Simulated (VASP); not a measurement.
# TiB (I-4m2) in VASP: a series of runs

TiB is run at these levels: LDA; tasks: electric field gradients.

Everything below comes from runs of VASP 6.6.1. Logs are shortened: lines on timing, memory, paths and dates and some standing lists are left out, and cuts for length are marked.

### Step 1. The cell of the first run

It takes space group I-4m2 (No. 119, tetragonal). Conventional cell: a = 2.912 Å, b = 2.912 Å, c = 4.202 Å, α = 90.00°, β = 90.00°, γ = 90.00°. Ti (site symmetry -4m2) has 4 B at 1.80 Å within 2.4 Å. Within 2.4 Å of B (site symmetry -4m2) lie 4 Ti at 1.80 Å.

### Step 2. Electric field gradients, LDA (equal xx and yy strain of -2 %)

Contents of INCAR:

```
SYSTEM = TiB
PREC = Accurate
ENCUT = 420
EDIFF = 1E-8
ISMEAR = -1
SIGMA = 0.05
LREAL = .FALSE.
LASPH = .TRUE.
NELM = 120
ALGO = Normal
ISIF = 2
LWAVE = .FALSE.
LCHARG = .FALSE.
LEFG = .TRUE.
NBANDS = 14
GGA_COMPAT = .FALSE.
```

Contents of KPOINTS:

```
regular mesh
0
G
  13 13 13
  0 0 0
```

Contents of POSCAR:

```
TiB
1.0
    0.0000000000      2.0589800000      2.1010000000
    2.0589800000      0.0000000000      2.1010000000
    2.0589800000      2.0589800000      0.0000000000
Ti B
1 1
Direct
    0.7500000000      0.7500000000      0.7500000000
    0.0000000000      0.0000000000      0.0000000000
```

Potentials or basis: VASP PAW LDA potentials, release 64 (Ti_sv, B).

Command:

```console
cat potpaw_LDA.64/Ti_sv/POTCAR potpaw_LDA.64/B/POTCAR > POTCAR
mpirun -np 1 vasp_std > vasp.out
```

OUTCAR:

```text
SYSTEM = TiB
   PREC = Accurate
   ENCUT = 420
   EDIFF = 1E-8
   ISMEAR = -1
   LREAL = .FALSE.
   LASPH = .TRUE.
   NELM = 120
   ISIF = 2

 ion  position               nearest neighbor table
   1  0.750  0.750  0.750-   2 1.80   2 1.80   2 1.80   2 1.80
   2  0.000  0.000  0.000-   1 1.80   1 1.80   1 1.80   1 1.80

  LATTYP: Found a body centered tetragonal cell.
 ALAT       =     2.9118374407
 C/A-ratio  =     1.4430750636

  Lattice vectors:

 A1 = (  -2.0589800000,   0.0000000000,   2.1010000000)
 A2 = (   2.0589800000,   0.0000000000,   2.1010000000)
 A3 = (   0.0000000000,   2.0589800000,  -2.1010000000)

Analysis of symmetry for initial positions (statically):
=====================================================================
 Subroutine PRICEL returns:
 Original cell was already a primitive cell.

 Routine SETGRP: Setting up the symmetry group for a
 body centered tetragonal supercell.

 Subroutine GETGRP returns: Found  8 space group operations
 (whereof  8 operations were pure point group operations)
 out of a pool of 16 trial point group operations.

The static configuration has the point symmetry D_2d.

Analysis of symmetry for dynamics (positions and initial velocities):
=====================================================================
 Subroutine PRICEL returns:
 Original cell was already a primitive cell.

 Routine SETGRP: Setting up the symmetry group for a
 body centered tetragonal supercell.

 Subroutine GETGRP returns: Found  8 space group operations
 (whereof  8 operations were pure point group operations)
 out of a pool of 16 trial point group operations.

The dynamic configuration has the point symmetry D_2d.

 Subroutine INISYM returns: Found  8 space group operations
 (whereof  8 operations are pure point group operations),
 and found     1 'primitive' translations

----------------------------------------------------------------------------------------

                                     Primitive cell

  volume of cell :      17.8140

  direct lattice vectors                    reciprocal lattice vectors
     0.000000000  2.058980000  2.101000000    -0.242838687  0.242838687  0.237981913
     2.058980000  0.000000000  2.101000000     0.242838687 -0.242838687  0.237981913
     2.058980000  2.058980000  0.000000000     0.242838687  0.242838687 -0.237981913

  length of vectors
     2.941700128  2.941700128  2.911837441     0.417823703  0.417823703  0.417823703

  position of ions in fractional coordinates (direct lattice)
     0.750000000  0.750000000  0.750000000
     0.000000000  0.000000000  0.000000000

  ion indices of the primitive-cell ions
   primitive index   ion index
                 1           1
                 2           2

----------------------------------------------------------------------------------------

 KPOINTS: regular mesh

Automatic generation of k-mesh.
 Grid dimensions read from file:
 generate k-points for:   13   13   13

 Generating k-lattice:

  Cartesian coordinates                     Fractional coordinates (reciprocal lattice)
    -0.018679899  0.018679899  0.018306301     0.076923077  0.000000000  0.000000000
     0.018679899 -0.018679899  0.018306301     0.000000000  0.076923077  0.000000000
     0.018679899  0.018679899 -0.018306301    -0.000000000 -0.000000000  0.076923077

  Length of vectors
     0.032140285  0.032140285  0.032140285

  Shift w.r.t. Gamma in fractional coordinates (k-lattice)
     0.000000000  0.000000000  0.000000000

 Subroutine IBZKPT returns following result:
 ===========================================

 Found    196 irreducible k-points:

 Following reciprocal coordinates:
            Coordinates               Weight
  0.000000  0.000000  0.000000      1.000000
  0.076923  0.000000  0.000000      8.000000
  0.153846 -0.000000  0.000000      8.000000
  0.230769 -0.000000  0.000000      8.000000
  0.307692 -0.000000  0.000000      8.000000
  0.384615 -0.000000  0.000000      8.000000
[... 16 lines left out ...]
  0.384615  0.153846  0.000000      8.000000
  0.461538  0.153846  0.000000      8.000000
 [... further k-points ...]
   k-points           NKPTS =    196   k-points in BZ     NKDIM =    196   number of bands    NBANDS=     14
   number of dos      NEDOS =    301   number of ions     NIONS =      2
   total plane-waves  NPLWV =   8000
   dimension x,y,z NGX =    20 NGY =   20 NGZ =   20
   dimension x,y,z NGXF=    40 NGYF=   40 NGZF=   40
   ions per type =               1   1
   NGX,Y,Z   is equivalent  to a cutoff of  11.30, 11.30, 11.42 a.u.
   NGXF,Y,Z  is equivalent  to a cutoff of  22.61, 22.61, 22.84 a.u.
 SYSTEM =  TiB
   PREC   = accura    normal or accurate (medium, high low for compatibility)
   ISTART =      0    job   : 0-new  1-cont  2-samecut
   ICHARG =      2    charge: 1-file 2-atom 10-const
   ISPIN  =      1    spin polarized calculation?
   LNONCOLLINEAR =      F non collinear calculations
   LSORBIT =      F    spin-orbit coupling
   LASPH  =      T    aspherical Exc in radial PAW
   ENCUT  =  420.0 eV  30.87 Ry    5.56 a.u.   4.92  4.92  4.87*2*pi/ulx,y,z
   NELM   =    120;   NELMIN=  2; NELMDL= -5     # of ELM steps
   EDIFF  = 0.1E-07   stopping-criterion for ELM
   LREAL  =      F    real-space projection
   EDIFFG = 0.1E-06   stopping-criterion for IOM
   NSW    =      0    number of steps for IOM
   IBRION =     -1    ionic relax: 0-MD 1-quasi-New 2-CG
   NFREE  =      0    steps in history (QN), initial steepest desc. (CG)
   ISIF   =      2    stress and relaxation
   ISYM   =      2    0-nonsym 1-usesym 2-fastsym
   POTIM  = 0.5000    time-step for ionic-motion
   TEBEG  =    0.0;   TEEND  =   0.0 temperature during run
   PSTRESS=    0.0 pullay stress
   NELECT =      15.0000    total number of electrons
   NUPDOWN=      -1.0000    fix difference up-down
   EMIN   =  10.00;   EMAX   =-10.00  energy-range for DOS
   EFERMI =   0.00;   METHOD = LEGACY
   ISMEAR =    -1;   SIGMA  =   0.05  broadening in eV -4-tet -1-fermi 0-gaus
   EFERMI_NEDOS =   21; number of points for ismear=-14 and -15
   IALGO  =     38    algorithm
   IMIX   =      4    mixing-type and parameters
     AMIX     =   0.40;   BMIX     =  1.00
     AMIX_MAG =   1.60;   BMIX_MAG =  1.00
  volume/ion in A,a.u.               =       8.91        60.11
  Fermi-wavevector in a.u.,A,eV,Ry     =   1.545913  2.921353 32.515857  2.389848
  Thomas-Fermi vector in A             =   2.651224
   LORBIT       =      0    0 simple, 1 ext, 2 COOP (PROOUT), +10 PAW based schemes
   GGA     = CA    functional components
   LHFCALC =     F    Hartree Fock is set to
   AEXX    =    0.0000 exact exchange contribution
   IVDW    =     0    specifies the selected vdW correction
   LEPSILON=     F    determine dielectric tensor
   LRPA    =     F    only Hartree local field effects (RPA)
 non-spin polarized calculation
  energy-cutoff  :      420.00
  volume of cell :       17.81
 maximum number of plane-waves:       357
   NGX =  9   NGY =  9   NGZ =  9

 number of electron      15.0000007 magnetization

 Free energy of the ion-electron system (eV)
  ---------------------------------------------------
  ext. energy  EPLUGINS =         0.00000000
  ---------------------------------------------------
  free energy    TOTEN  =       -11.47993511 eV

  energy without entropy =      -11.47288882  energy(sigma->0) =      -11.47641197

 E-fermi :   9.6343     XC(G=0): -13.2092

 val. band max:        9.6342420565   @ k =  -0.0769   0.3846   0.3077
 cond. band min:       9.6360349982   @ k =   0.4615   0.3077   0.1538
 fundamental gap:      0.0017929417
 Fermi energy:         9.6342637340

 k-point     1 :       0.0000    0.0000    0.0000
  band No.  band energies     occupation
      1     -44.4665      2.00000
      2     -20.9196      2.00000
      3     -20.8956      2.00000
      4     -20.8956      2.00000
      5       0.7612      2.00000
      6       7.5615      2.00000
      7       7.6374      2.00000
      8       7.6374      2.00000
      9      12.8395      0.00000
     10      13.0906      0.00000
     11      22.4421      0.00000
     12      22.5315      0.00000
     13      22.8737      0.00000
     14      22.8737      0.00000
[... 375 lines left out ...]
 k-point    24 :       0.4615    0.1538    0.0000
  band No.  band energies     occupation
      1     -44.3213      2.00000
      2     -21.6983      2.00000
      3     -21.1488      2.00000
      4     -21.0695      2.00000
      5       4.3696      2.00000
      6       6.8640      2.00000
      7       8.2845      2.00000
      8       8.9622      2.00000
      9      13.0975      0.00000
     10      14.0191      0.00000
     11      15.8834      0.00000
     12      19.6097      0.00000
     13      20.5649      0.00000
     14      23.6769      0.00000

 [... further k-points ...]
[... 5 lines left out ...]
  --------------------------------------------------------------------------------------
  -------------------------------------------------------------------------------------
  Total       13.4107701     13.4107701     13.9525459      0.0000000      0.0000000     -0.0000000
  in kB     1206.1574291   1206.1574291   1254.8844490      0.0000000      0.0000000     -0.0000000
  external PRESSURE =    1222.3997691 kB  Pullay stress =       0.0000000 kB

 VOLUME and BASIS-vectors are now :
 -----------------------------------------------------------------------------
  energy-cutoff  :      420.00
  volume of cell :       17.81
      direct lattice vectors                 reciprocal lattice vectors
     0.000000000  2.058980000  2.101000000    -0.242838687  0.242838687  0.237981913
     2.058980000  0.000000000  2.101000000     0.242838687 -0.242838687  0.237981913
     2.058980000  2.058980000  0.000000000     0.242838687  0.242838687 -0.237981913

 POSITION                                       TOTAL-FORCE (eV/Angst)
 -----------------------------------------------------------------------------------
      3.08847      3.08847      3.15150         0.000000      0.000000     -0.000000
      0.00000      0.00000      0.00000        -0.000000     -0.000000      0.000000
 -----------------------------------------------------------------------------------
    total drift:                                0.000001      0.000001      0.000002

  FREE ENERGIE OF THE ION-ELECTRON SYSTEM (eV)
  ---------------------------------------------------
  free  energy   TOTEN  =       -11.4799351103 eV

  energy  without entropy=      -11.4728888235  energy(sigma->0) =      -11.47641197

 Electric field gradients (V/A^2)
---------------------------------------------------------------------
 ion       V_xx      V_yy      V_zz      V_xy      V_xz      V_yz
---------------------------------------------------------------------
   1       2.034     2.034    -4.067     0.000    -0.001    -0.001
   2       0.038     0.038    -0.077    -0.000    -0.000    -0.000
---------------------------------------------------------------------

 Electric field gradients after diagonalization (V/A^2)
 (convention: |V_zz| > |V_xx| > |V_yy|)
----------------------------------------------------------------------
 ion       V_xx      V_yy      V_zz     asymmetry (V_yy - V_xx)/ V_zz
----------------------------------------------------------------------
   1       2.034     2.033    -4.067       0.000
   2       0.039     0.038    -0.077       0.010
----------------------------------------------------------------------

           NMR quadrupolar parameters

 Cq : quadrupolar parameter    Cq=e*Q*V_zz/h
 eta: asymmetry parameters     (V_yy - V_xx)/ V_zz
 Q  : nuclear electric quadrupole moment in mb (millibarn)
----------------------------------------------------------------------
 ion       Cq(MHz)       eta       Q (mb)
----------------------------------------------------------------------
   1      -0.010       0.000       1.000
   2      -0.000       0.010       1.000
----------------------------------------------------------------------
```

It took 23 s on 1 thread of Intel Xeon 8481C, shared host; peak memory 0.15 GiB.

What came out:

```yaml
Free_energy: -11.4799 eV
Pressure: 122.2 GPa
Band_gap_on_the_k_mesh: zero (an odd number of electrons rules out a gap without spin polarisation)
Largest_electric_field_gradient_by_atom: Ti -4.1; B -0.1 V/Å²
```

Electric field gradients, principal values (V/Å²):
```
atom  least  middle  greatest (by size)
1 Ti  2.033   2.034              -4.067
 2 B  0.038   0.039              -0.077
```

Caveat: the cell differs from its parent crystal (equal xx and yy strain of -2 %); the cell stands under pressure; without QUAD_EFG the Cq values of the log hold for a quadrupole moment of 1 mb, not for the nuclei; an odd number of electrons without spin polarisation forces a metal; a magnetic or distorted state may lie lower.

[end of part 1 of 2]
